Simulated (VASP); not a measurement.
# MoS2 (R3m) in VASP: further runs

Runs on MoS2. Level: PBE+D3(BJ). Tasks: single point.

Everything below comes from runs of VASP 6.6.1. Logs are shortened: lines on timing, memory, paths and dates and some standing lists are left out, and cuts for length are marked.

## Step 1: The cell of the first run

Symmetry: R3m, No. 160, trigonal system. Conventional cell: a = 3.124 Å, b = 3.124 Å, c = 17.225 Å, α = 90.00°, β = 90.00°, γ = 120.00°. Within 3.2 Å of Mo (site symmetry 3m) lie 6 S at 2.39 Å and 6 Mo at 3.12 Å. S (site symmetry 3m) has 3 Mo at 2.39 Å and 10 S at 3.12 to 3.18 Å within 3.2 Å. Within 3.2 Å of S (site symmetry 3m) lie 3 Mo at 2.39 Å and 10 S at 3.12 to 3.18 Å.

## Step 2: Single point, PBE+D3(BJ) (16.18 Å³/atom)

Input file INCAR:

```
  ALGO = Normal
  EDIFF = 1E-6
  ENCUT = 520
  GGA = PE
  ISIF = 2
  ISMEAR = 0
  IVDW = 12
  LASPH = True
  LCHARG = False
  LREAL = False
  LWAVE = False
  NBANDS = 20
  NELM = 100
  PREC = Accurate
  SIGMA = 0.02
```

Input file KPOINTS:

```
k-points
0
Gamma
  12 12 12
```

Input file POSCAR:

```
MoS2
1.0
    1.5620666835      0.9018596202      5.7415053204
   -1.5620666835      0.9018596202      5.7415053204
    0.0000000000     -1.8037192404      5.7415053204
Mo S
1 2
Direct
    0.0000492343      0.0000492343      0.0000492343
    0.2427180768      0.2427180768      0.2427180768
    0.4242326890      0.4242326890      0.4242326890
```

Potentials or basis: VASP PAW PBE potentials, release 64 (Mo_sv, S).

Run with:

```
cat potpaw_PBE.64/Mo_sv/POTCAR potpaw_PBE.64/S/POTCAR > POTCAR
mpirun -np 1 vasp_std > vasp.out
```

OUTCAR:

```text
EDIFF = 1E-6
   ENCUT = 520
   GGA = PE
   ISIF = 2
   ISMEAR = 0
   IVDW = 12
   LASPH = True
   LREAL = False
   NELM = 100
   PREC = Accurate
 IVDW          = 12

 ion  position               nearest neighbor table
   1  0.000  0.000  0.000-   2 2.39   2 2.39   2 2.39   3 2.39   3 2.39   3 2.39
   2  0.243  0.243  0.243-   1 2.39   1 2.39   1 2.39
   3  0.424  0.424  0.424-   1 2.39   1 2.39   1 2.39

  LATTYP: Found a trigonal (rhomboedric) cell.
 ALAT       =     6.0181630455
 COS(alpha) =     0.8652585440

  Lattice vectors:

 A1 = (   1.5620666835,   0.9018596202,   5.7415053204)
 A2 = (  -1.5620666835,   0.9018596202,   5.7415053204)
 A3 = (   0.0000000000,  -1.8037192404,   5.7415053204)

Analysis of symmetry for initial positions (statically):
=====================================================================
 Subroutine PRICEL returns:
 Original cell was already a primitive cell.

 Routine SETGRP: Setting up the symmetry group for a
 trigonal (rhombohedral) supercell.

 Subroutine GETGRP returns: Found  6 space group operations
 (whereof  6 operations were pure point group operations)
 out of a pool of 12 trial point group operations.

The static configuration has the point symmetry C_3v.

Analysis of symmetry for dynamics (positions and initial velocities):
=====================================================================
 Subroutine PRICEL returns:
 Original cell was already a primitive cell.

 Routine SETGRP: Setting up the symmetry group for a
 trigonal (rhombohedral) supercell.

 Subroutine GETGRP returns: Found  6 space group operations
 (whereof  6 operations were pure point group operations)
 out of a pool of 12 trial point group operations.

The dynamic configuration has the point symmetry C_3v.

 Subroutine INISYM returns: Found  6 space group operations
 (whereof  6 operations are pure point group operations),
 and found     1 'primitive' translations

----------------------------------------------------------------------------------------

                                     Primitive cell

  volume of cell :      48.5306

  direct lattice vectors                    reciprocal lattice vectors
     1.562066684  0.901859620  5.741505320     0.320088768  0.184803336  0.058056784
    -1.562066684  0.901859620  5.741505320    -0.320088768  0.184803336  0.058056784
     0.000000000 -1.803719240  5.741505320     0.000000000 -0.369606673  0.058056784

  length of vectors
     6.018163046  6.018163046  6.018163046     0.374138587  0.374138587  0.374138587

  position of ions in fractional coordinates (direct lattice)
     0.000049234  0.000049234  0.000049234
     0.242718077  0.242718077  0.242718077
     0.424232689  0.424232689  0.424232689

  ion indices of the primitive-cell ions
   primitive index   ion index
                 1           1
                 2           2
                 3           3

----------------------------------------------------------------------------------------

 KPOINTS: k-points

Automatic generation of k-mesh.
 Grid dimensions read from file:
 generate k-points for:   12   12   12

 Generating k-lattice:

  Cartesian coordinates                     Fractional coordinates (reciprocal lattice)
     0.026674064  0.015400278  0.004838065     0.083333333  0.000000000  0.000000000
    -0.026674064  0.015400278  0.004838065     0.000000000  0.083333333  0.000000000
     0.000000000 -0.030800556  0.004838065     0.000000000  0.000000000  0.083333333

  Length of vectors
     0.031178216  0.031178216  0.031178216

  Shift w.r.t. Gamma in fractional coordinates (k-lattice)
     0.000000000  0.000000000  0.000000000

 Subroutine IBZKPT returns following result:
 ===========================================

 Found    189 irreducible k-points:

 Following reciprocal coordinates:
            Coordinates               Weight
  0.000000  0.000000  0.000000      1.000000
  0.083333 -0.000000  0.000000      6.000000
  0.166667 -0.000000  0.000000      6.000000
  0.250000 -0.000000  0.000000      6.000000
  0.333333 -0.000000  0.000000      6.000000
  0.416667 -0.000000  0.000000      6.000000
[... 16 lines left out ...]
  0.500000  0.166667  0.000000     12.000000
 -0.416667  0.166667 -0.000000     12.000000
 [... further k-points ...]
   k-points           NKPTS =    189   k-points in BZ     NKDIM =    189   number of bands    NBANDS=     20
   number of dos      NEDOS =    301   number of ions     NIONS =      3
   total plane-waves  NPLWV = 110592
   dimension x,y,z NGX =    48 NGY =   48 NGZ =   48
   dimension x,y,z NGXF=    96 NGYF=   96 NGZF=   96
   ions per type =               1   2
   NGX,Y,Z   is equivalent  to a cutoff of  13.26, 13.26, 13.26 a.u.
   NGXF,Y,Z  is equivalent  to a cutoff of  26.52, 26.52, 26.52 a.u.
 SYSTEM =  unknown system
   PREC   = accura    normal or accurate (medium, high low for compatibility)
   ISTART =      0    job   : 0-new  1-cont  2-samecut
   ICHARG =      2    charge: 1-file 2-atom 10-const
   ISPIN  =      1    spin polarized calculation?
   LNONCOLLINEAR =      F non collinear calculations
   LSORBIT =      F    spin-orbit coupling
   LASPH  =      T    aspherical Exc in radial PAW
   ENCUT  =  520.0 eV  38.22 Ry    6.18 a.u.  11.19 11.19 11.19*2*pi/ulx,y,z
   NELM   =    100;   NELMIN=  2; NELMDL= -5     # of ELM steps
   EDIFF  = 0.1E-05   stopping-criterion for ELM
   LREAL  =      F    real-space projection
   EDIFFG = 0.1E-04   stopping-criterion for IOM
   NSW    =      0    number of steps for IOM
   IBRION =     -1    ionic relax: 0-MD 1-quasi-New 2-CG
   NFREE  =      0    steps in history (QN), initial steepest desc. (CG)
   ISIF   =      2    stress and relaxation
   ISYM   =      2    0-nonsym 1-usesym 2-fastsym
   POTIM  = 0.5000    time-step for ionic-motion
   TEBEG  =    0.0;   TEEND  =   0.0 temperature during run
   PSTRESS=    0.0 pullay stress
   NELECT =      26.0000    total number of electrons
   NUPDOWN=      -1.0000    fix difference up-down
   EMIN   =  10.00;   EMAX   =-10.00  energy-range for DOS
   EFERMI =   0.00;   METHOD = LEGACY
   ISMEAR =     0;   SIGMA  =   0.02  broadening in eV -4-tet -1-fermi 0-gaus
   EFERMI_NEDOS =   21; number of points for ismear=-14 and -15
   IALGO  =     38    algorithm
   IMIX   =      4    mixing-type and parameters
     AMIX     =   0.40;   BMIX     =  1.00
     AMIX_MAG =   1.60;   BMIX_MAG =  1.00
  volume/ion in A,a.u.               =      16.18       109.17
  Fermi-wavevector in a.u.,A,eV,Ry     =   1.329620  2.512617 24.053583  1.767889
  Thomas-Fermi vector in A             =   2.458768
   LORBIT       =      0    0 simple, 1 ext, 2 COOP (PROOUT), +10 PAW based schemes
   GGA     = PE    functional components
   LHFCALC =     F    Hartree Fock is set to
   AEXX    =    0.0000 exact exchange contribution
   IVDW    =    12    specifies the selected vdW correction
   LEPSILON=     F    determine dielectric tensor
   LRPA    =     F    only Hartree local field effects (RPA)
 non-spin polarized calculation
 Gauss-broadening in eV      SIGMA  =   0.02
  energy-cutoff  :      520.00
  volume of cell :       48.53
 maximum number of plane-waves:      1324
 NGX is ok and might be reduce to    48

 number of electron      26.0000000 magnetization

 Free energy of the ion-electron system (eV)
  ---------------------------------------------------
  ext. energy  EPLUGINS =         0.00000000
  ---------------------------------------------------
  free energy    TOTEN  =       -21.64200759 eV

  energy without entropy =      -21.64200759  energy(sigma->0) =      -21.64200759

 E-fermi :   9.3334     XC(G=0): -11.4483

 val. band max:        9.1448942402   @ k =   0.5000   0.5000   0.5000
 cond. band min:       9.7078625354   @ k =  -0.1667   0.1667   0.0000
 fundamental gap:      0.5629682952
 Fermi energy:         9.3333578759

 k-point     1 :       0.0000    0.0000    0.0000
  band No.  band energies     occupation
      1     -52.6287      2.00000
      2     -26.8182      2.00000
      3     -26.5416      2.00000
      4     -26.5416      2.00000
      5      -6.5462      2.00000
      6      -4.4168      2.00000
[... 12 lines left out ...]
     19      16.7641      0.00000
     20      18.8118      0.00000

 k-point     2 :       0.0833   -0.0000    0.0000
  band No.  band energies     occupation
      1     -52.6255      2.00000
      2     -26.8120      2.00000
      3     -26.5727      2.00000
      4     -26.5486      2.00000
      5      -6.4307      2.00000
      6      -4.3889      2.00000
[... 12 lines left out ...]
     19      17.2200      0.00000
     20      18.4539      0.00000

 k-point     3 :       0.1667   -0.0000    0.0000
  band No.  band energies     occupation
      1     -52.6167      2.00000
      2     -26.7951      2.00000
      3     -26.6571      2.00000
      4     -26.5677      2.00000
      5      -6.0998      2.00000
      6      -4.3081      2.00000
[... 12 lines left out ...]
     19      17.4859      0.00000
     20      18.4057      0.00000

 k-point     4 :       0.2500   -0.0000    0.0000
  band No.  band energies     occupation
      1     -52.6047      2.00000
      2     -26.7720      2.00000
      3     -26.7706      2.00000
      4     -26.5938      2.00000
      5      -5.6008      2.00000
      6      -4.1866      2.00000
[... 12 lines left out ...]
     19      17.1038      0.00000
     20      18.3077      0.00000

 k-point     5 :       0.3333   -0.0000    0.0000
  band No.  band energies     occupation
      1     -52.5926      2.00000
      2     -26.8822      2.00000
      3     -26.7488      2.00000
      4     -26.6197      2.00000
      5      -5.0220      2.00000
      6      -4.0531      2.00000
[... 12 lines left out ...]
     19      16.6466      0.00000
     20      16.9410      0.00000

 k-point     6 :       0.4167   -0.0000    0.0000
  band No.  band energies     occupation
      1     -52.5838      2.00000
      2     -26.9627      2.00000
      3     -26.7317      2.00000
      4     -26.6385      2.00000
      5      -4.5103      2.00000
      6      -3.9570      2.00000
[... 12 lines left out ...]
     19      15.6141      0.00000
     20      16.5423      0.00000

 k-point     7 :       0.5000   -0.0000    0.0000
  band No.  band energies     occupation
      1     -52.5805      2.00000
      2     -26.9920      2.00000
      3     -26.7254      2.00000
      4     -26.6454      2.00000
      5      -4.2838      2.00000
      6      -3.9350      2.00000
[... 12 lines left out ...]
     19      15.3046      0.00000
     20      16.4878      0.00000
[... 277 lines left out ...]
 k-point    20 :       0.2500    0.1667    0.0000
  band No.  band energies     occupation
      1     -52.6091      2.00000
      2     -26.7805      2.00000
      3     -26.7237      2.00000
      4     -26.5899      2.00000
      5      -5.7481      2.00000
      6      -4.3062      2.00000
[... 12 lines left out ...]
     19      17.3804      0.00000
     20      17.9758      0.00000

 k-point    21 :       0.3333    0.1667    0.0000
  band No.  band energies     occupation
      1     -52.5987      2.00000
      2     -26.8053      2.00000
      3     -26.7604      2.00000
      4     -26.6287      2.00000
      5      -5.2794      2.00000
      6      -4.1895      2.00000
[... 12 lines left out ...]
     19      17.5030      0.00000
     20      18.3605      0.00000

 k-point    22 :       0.4167    0.1667    0.0000
  band No.  band energies     occupation
      1     -52.5882      2.00000
      2     -26.8818      2.00000
      3     -26.7403      2.00000
      4     -26.6716      2.00000
      5      -4.7538      2.00000
      6      -4.0414      2.00000
[... 12 lines left out ...]
     19      17.2565      0.00000
     20      17.9441      0.00000

 k-point    23 :       0.5000    0.1667    0.0000
  band No.  band energies     occupation
      1     -52.5805      2.00000
      2     -26.9358      2.00000
      3     -26.7255      2.00000
      4     -26.7043      2.00000
      5      -4.3098      2.00000
      6      -3.9182      2.00000
[... 12 lines left out ...]
     19      17.0463      0.00000
     20      17.7588      0.00000

 k-point    24 :      -0.4167    0.1667   -0.0000
  band No.  band energies     occupation
      1     -52.5777      2.00000
      2     -26.9553      2.00000
      3     -26.7201      2.00000
      4     -26.7164      2.00000
      5      -4.1206      2.00000
      6      -3.8808      2.00000
[... 12 lines left out ...]
     19      17.0276      0.00000
     20      17.7784      0.00000

 [... further k-points ...]

------------------------ aborting loop because EDIFF is reached ----------------------------------------

 Edisp (eV)   -1.40987

 E8    (eV) :    -0.5687

  FORCE on cell =-STRESS in cart. coord.  units (eV):
  Direction    XX          YY          ZZ          XY          YZ          ZX
  --------------------------------------------------------------------------------------
  -------------------------------------------------------------------------------------
  Total       1.15388     1.15388     1.17135     0.00000     0.00000    -0.00000
  in kB      38.09407    38.09407    38.67074     0.00000     0.00000    -0.00000
  external pressure =       38.29 kB  Pullay stress =        0.00 kB

 VOLUME and BASIS-vectors are now :
 -----------------------------------------------------------------------------
  energy-cutoff  :      520.00
  volume of cell :       48.53
      direct lattice vectors                 reciprocal lattice vectors
     1.562066684  0.901859620  5.741505320     0.320088768  0.184803336  0.058056784
    -1.562066684  0.901859620  5.741505320    -0.320088768  0.184803336  0.058056784
     0.000000000 -1.803719240  5.741505320     0.000000000 -0.369606673  0.058056784

 POSITION                                       TOTAL-FORCE (eV/Angst)
 -----------------------------------------------------------------------------------
      0.00000      0.00000      0.00085         0.000000      0.000000      0.000186
      0.00000      0.00000      4.18070         0.000000     -0.000000      0.010943
      0.00000      0.00000      7.30720         0.000000      0.000000     -0.011129
 -----------------------------------------------------------------------------------
    total drift:                                0.000000     -0.000000      0.000051

  FREE ENERGIE OF THE ION-ELECTRON SYSTEM (eV)
  ---------------------------------------------------
  free  energy   TOTEN  =       -23.0518730644 eV

  energy  without entropy=      -23.0518730644  energy(sigma->0) =      -23.05187306
```

Wall time 5.4 min (1 thread of AMD EPYC 9R45 (Zen 5), shared host); peak memory 0.4 GiB.

Results:

```yaml
Free_energy: -23.0519 eV
Pressure: 3.8 GPa
Largest_force: 0.011 eV/Å
Band_gap_on_the_k_mesh: 0.56 eV (least direct gap 1.85 eV)
Dispersion_energy_per_atom: -0.470 eV
```

Forces on the atoms (eV/Å):
```
Mo   0.000  0.000  0.000
S    0.000  0.000  0.011
S    0.000  0.000 -0.011
```

Caveat: the cell stands under pressure. A k mesh can miss the band edges.

(Continued in part 2 of 2.)
